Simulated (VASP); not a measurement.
Here is a VASP 6.6.1 calculation.

The input INCAR:

```
SYSTEM = Te2Mo
ALGO = Normal
EDIFF = 1E-6
ENCUT = 520
GGA = PE
ISIF = 2
ISMEAR = 0
LASPH = .True.
LCHARG = .False.
LREAL = .False.
LWAVE = .False.
NBANDS = 35
NELM = 100
PREC = Accurate
SIGMA = 0.02
```

The input KPOINTS:

```
k-points
0
Gamma
  12 12 2
  0 0 0
```

The input POSCAR:

```
Te2Mo
1.0
    3.4855300688      0.0000000000      0.0000000000
   -1.7427650344      3.0185575852      0.0000000000
    0.0000000000      0.0000000000     15.5461139033
Te Mo
4 2
Direct
    0.3333333333      0.6666666667      0.6319537881
    0.6666666667      0.3333333333      0.1319537881
    0.6666666667      0.3333333333      0.3680462119
    0.3333333333      0.6666666667      0.8680462119
    0.3333333333      0.6666666667      0.2500000000
    0.6666666667      0.3333333333      0.7500000000
```

Potentials or basis: VASP PAW PBE potentials, release 64 (Te, Mo_sv).

The run is started by

```bash
$ cat potpaw_PBE.64/Te/POTCAR potpaw_PBE.64/Mo_sv/POTCAR > POTCAR
$ mpirun -np 1 vasp_std > vasp.out
```

(1) Predict the pressure.

(2) Estimate the band gap on the k mesh.

(3) What does it give for the largest force?

Answers

(1) 1.9 GPa.

(2) 0.94 eV (least direct gap 1.20 eV).

(3) 0.013 eV/Å.

Caveat: the cell differs from its parent crystal (biaxial strain in the a-b plane: -2.0 %, then relaxed in part); spin-orbit coupling is left out, which moves the levels of the heavy elements; this functional lacks dispersion, which binds layers or chains, so the pressure and a relaxed spacing across them are unreliable.

The PBE single point behind this (6 atoms in its input) took 4.5 min (wall time) on one MPI rank of Intel Xeon Platinum 8259CL (Skylake/Cascade Lake). The host was shared with other jobs.
